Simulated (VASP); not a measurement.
**Cr: single point with r2SCAN**

The system is Cr.

```xyz
1
Lattice="-1.4150 1.4150 1.4150 1.4150 -1.4150 1.4150 1.4150 1.4150 -1.4150" Properties=species:S:1:pos:R:3 pbc="T T T"
Cr    0.0000    0.0000    0.0000
```

```yaml
Program: VASP 6.6.1
Task: single point
Functional: r2SCAN
Potentials_or_basis: VASP PAW PBE potentials, release 64 (Cr_sv)
Cutoff: 770 eV
k_mesh: 15 × 15 × 15
Occupations: fermi-dirac, width 0.6 eV
Spin: no spin polarisation
Dipole_correction: no
Further_INCAR_settings: ALGO = Normal; EDIFF = 1e-06; NBANDS = 13
```

- Pressure: 11.1 GPa
- Band gap on the k mesh: zero (bands 7 and 8 overlap by 3.46 eV)

Levels at points of the mesh, in eV from the Fermi level:
```tsv
k point	band 5	band 6	band 7	band 8	band 9	band 10
(0.00, 0.00, 0.00)	-8.44	-0.78	-0.78	-0.78	1.61	1.61
```

It took 89 s on 1 thread of Intel(R) Xeon(R) Platinum 8259CL CPU @ 2.50GHz (Skylake/Cascade Lake) (shared host), peak memory 0.16 GiB.

Caveat: the cell stands under pressure; so wide a smearing shifts energies and pressures; the PAW data sets were made with another functional, which shifts forces and pressure a little; the run has no spin polarisation. Spin polarisation is off, so any magnetic state and its effect on volume and gap are missing.
